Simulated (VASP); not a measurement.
# Na (Fd-3m) in VASP: notebook, part 2 of 2

VASP 6.6.1. The steps go on from the part before.

## 3. Single point, LDA (28.91 Å³/atom)

This run uses another cell than the first one, of 28.91 Å³/atom.

INCAR reads:

```
ALGO = Normal
EDIFF = 1E-6
ENCUT = 520
GGA = CA
ISIF = 2
ISMEAR = -1
LASPH = True
LCHARG = False
LREAL = False
LWAVE = False
NBANDS = 14
NELM = 100
PREC = Accurate
SIGMA = 0.08
```

KPOINTS reads:

```
k-points
0
Gamma
  10 10 10
```

POSCAR reads:

```
Na
1.0
    0.0000000000      3.0692168154      3.0692168154
    3.0692168154      0.0000000000      3.0692168154
    3.0692168154      3.0692168154      0.0000000000
Na
2
Direct
   -0.1250000000     -0.1250000000     -0.1250000000
    0.1250000000      0.1250000000      0.1250000000
```

Potentials or basis: VASP PAW LDA potentials, release 64 (Na_pv).

On the command line:

```console
> cat potpaw_LDA.64/Na_pv/POTCAR > POTCAR
> mpirun -np 1 vasp_std > vasp.out
```

OUTCAR:

```text
EDIFF = 1E-6
   ENCUT = 520
   GGA = CA
   ISIF = 2
   ISMEAR = -1
   LASPH = True
   LREAL = False
   NELM = 100
   PREC = Accurate

 ion  position               nearest neighbor table
   1  0.875  0.875  0.875-   2 2.66   2 2.66   2 2.66   2 2.66
   2  0.125  0.125  0.125-   1 2.66   1 2.66   1 2.66   1 2.66

  LATTYP: Found a face centered cubic cell.
 ALAT       =     6.1384336308

  Lattice vectors:

 A1 = (   0.0000000000,   3.0692168154,   3.0692168154)
 A2 = (   3.0692168154,   0.0000000000,   3.0692168154)
 A3 = (   3.0692168154,   3.0692168154,   0.0000000000)

Analysis of symmetry for initial positions (statically):
=====================================================================
 Subroutine PRICEL returns:
 Original cell was already a primitive cell.

 Routine SETGRP: Setting up the symmetry group for a
 face centered cubic supercell.

 Subroutine GETGRP returns: Found 48 space group operations
 (whereof 12 operations were pure point group operations)
 out of a pool of 48 trial point group operations.

The static configuration has the point symmetry D_3d.
 The point group associated with its full space group is O_h .
[... 175 lines left out ...]
      6     -24.4884      2.00000
      7      -2.8191      2.00000
      8       7.8419      0.00000
      9       7.8419      0.00000
     10       7.8419      0.00000
     11       8.0362      0.00000
     12       8.0362      0.00000
     13       8.0362      0.00000
     14      10.4931      0.00000
[... 377 lines left out ...]
      1     -24.7296      2.00000
      2     -24.7272      2.00000
      3     -24.6368      2.00000
      4     -24.5464      2.00000
      5     -24.4484      2.00000
      6     -24.4469      2.00000
      7      -0.7346      2.00000
      8       3.7550      0.00000
      9       3.9182      0.00000
     10       4.9706      0.00000
     11       5.7498      0.00000
     12       6.8445      0.00000
     13      11.6240      0.00000
     14      12.9613      0.00000

 [... further k-points ...]

------------------------ aborting loop because EDIFF is reached ----------------------------------------

  FORCE on cell =-STRESS in cart. coord.  units (eV):
  Direction    XX          YY          ZZ          XY          YZ          ZX
  --------------------------------------------------------------------------------------
  -------------------------------------------------------------------------------------
  Total        1.5965557      1.5965557      1.5965557     -0.0000000     -0.0000000      0.0000000
  in kB       44.2366219     44.2366219     44.2366219     -0.0000000     -0.0000000      0.0000000
  external PRESSURE =      44.2366219 kB  Pullay stress =       0.0000000 kB

 VOLUME and BASIS-vectors are now :
 -----------------------------------------------------------------------------
  energy-cutoff  :      520.00
  volume of cell :       57.82
      direct lattice vectors                 reciprocal lattice vectors
     0.000000000  3.069216815  3.069216815    -0.162908009  0.162908009  0.162908009
     3.069216815  0.000000000  3.069216815     0.162908009 -0.162908009  0.162908009
     3.069216815  3.069216815  0.000000000     0.162908009  0.162908009 -0.162908009

 POSITION                                       TOTAL-FORCE (eV/Angst)
 -----------------------------------------------------------------------------------
      5.37113      5.37113      5.37113         0.000000      0.000000     -0.000000
      0.76730      0.76730      0.76730        -0.000000     -0.000000      0.000000
 -----------------------------------------------------------------------------------
    total drift:                                0.000000      0.000000     -0.000000

  FREE ENERGIE OF THE ION-ELECTRON SYSTEM (eV)
  ---------------------------------------------------
  free  energy   TOTEN  =        -1.8455311151 eV

  energy  without entropy=       -1.8276746384  energy(sigma->0) =       -1.83660288
```

Wall time 15 s (1 thread of Intel Xeon Platinum 8275CL at 3.00GHz (Skylake/Cascade Lake), shared host); peak memory 0.16 GiB.

What came out:

```
Free energy            : -1.8455 eV
Pressure               : 4.4 GPa
Band gap on the k mesh : zero (bands 7 and 8 overlap by 1.55 eV)
```

Levels at points of the mesh, in eV from the Fermi level:
```tsv
k point	band 3	band 4	band 5	band 6	band 7	band 8	band 9	band 10	band 11	band 12
(0.00, 0.00, 0.00)	-25.80	-25.60	-25.60	-25.60	-3.93	6.73	6.73	6.73	6.92	6.92
(0.50, 0.00, 0.00)	-25.81	-25.60	-25.58	-25.58	-0.92	-0.88	5.98	5.98	6.00	6.00
(0.50, 0.50, 0.00)	-25.71	-25.71	-25.55	-25.55	0.07	0.07	3.50	3.50	4.21	4.21
```

Caveat: the cell stands under pressure.

## 4. Single point, LDA (28.91 Å³/atom)

This run uses another cell than the first one, of 28.91 Å³/atom.

INCAR reads:

```
PREC = Accurate
ENCUT = 520
EDIFF = 1E-6
ISMEAR = -1
SIGMA = 0.08
LREAL = False
LASPH = True
NELM = 80
ALGO = Normal
ISIF = 2
LWAVE = False
LCHARG = True
LELF = True
LVHAR = True
NBANDS = 14
```

KPOINTS reads:

```
regular mesh
0
Gamma
  10 10 10
```

POSCAR is that of step 3.

On the command line:

```console
> cat potpaw_LDA.64/Na_pv/POTCAR > POTCAR
> mpirun -np 1 vasp_std > vasp.out
```

It took 16 s on 1 thread of Intel Xeon Platinum 8275CL at 3.00GHz (Skylake/Cascade Lake), shared host; peak memory 0.15 GiB.

The run converged. Its results:

```yaml
Free_energy: -1.8455 eV
Pressure: 4.4 GPa
Band_gap_on_the_k_mesh: zero (bands 7 and 8 overlap by 1.55 eV)
```

Levels at points of the mesh, in eV from the Fermi level:
```
           k point  band 4  band 5  band 6  band 7  band 8  band 9  band 10  band 11
(0.00, 0.00, 0.00)  -25.60  -25.60  -25.60   -3.93    6.73    6.73     6.73     6.92
(0.50, 0.00, 0.00)  -25.60  -25.58  -25.58   -0.92   -0.88    5.98     5.98     6.00
(0.50, 0.50, 0.00)  -25.71  -25.55  -25.55    0.07    0.07    3.50     3.50     4.21
```

Caveat: the cell stands under pressure.

## 5. Single point, LDA (33.73 Å³/atom)

This run uses another cell than the first one, of 33.73 Å³/atom.

INCAR reads:

```
SYSTEM = Na
  PREC = Accurate
  ENCUT = 520
  EDIFF = 1E-6
  ISMEAR = -1
  SIGMA = 0.08
  LREAL = .FALSE.
  LASPH = .TRUE.
  NELM = 100
  ALGO = Normal
  ISIF = 2
  LWAVE = .FALSE.
  LCHARG = .FALSE.
  GGA = CA
  NBANDS = 14
```

KPOINTS reads:

```
Automatic mesh
0
G
  10 10 10
  0 0 0
```

POSCAR reads:

```
Na
1.0
    0.0000000000      3.2310461815      3.2310461815
    3.2310461815      0.0000000000      3.2310461815
    3.2310461815      3.2310461815      0.0000000000
Na
2
Direct
   -0.1250000000     -0.1250000000     -0.1250000000
    0.1250000000      0.1250000000      0.1250000000
```

On the command line:

```console
> cat potpaw_LDA.64/Na_pv/POTCAR > POTCAR
> mpirun -np 1 vasp_std > vasp.out
```

Wall time 23 s (1 thread of Intel Xeon Platinum 8275CL at 3.00GHz (Skylake/Cascade Lake), shared host); peak memory 0.17 GiB.

Results (log left out):

```
Free energy            : -2.0454 eV
Pressure               : 2.4 GPa
Band gap on the k mesh : zero (bands 7 and 8 overlap by 1.32 eV)
```

Levels at points of the mesh, in eV from the Fermi level:
```tsv
k point	band 5	band 6	band 7	band 8	band 9	band 10
(0.00, 0.00, 0.00)	-25.48	-25.48	-3.55	6.13	6.13	6.13
(0.50, 0.00, 0.00)	-25.46	-25.46	-0.92	-0.70	5.33	5.33
(0.50, 0.50, 0.00)	-25.45	-25.45	0.07	0.07	3.17	3.17
```

## 6. Summary

```csv
cell,gap on the mesh (eV),pressure (GPa)
"a = 4.085 Å, angles 60.0°, 2 atoms",none,8.3
"a = 4.341 Å, angles 60.0°, 2 atoms",none,4.4
"a = 4.569 Å, angles 60.0°, 2 atoms",none,2.4
```

Alike in all rows: task single point; level LDA; potentials or basis VASP PAW LDA potentials, release 64 (Na_pv); no spin polarisation; k mesh 10 × 10 × 10; cutoff (eV) 520; smearing fermi-dirac 0.08 eV.

Caveats: the cell stands under pressure (at least some runs).

Total energies depend on the potentials used, so only differences within one code and one set of settings carry meaning.
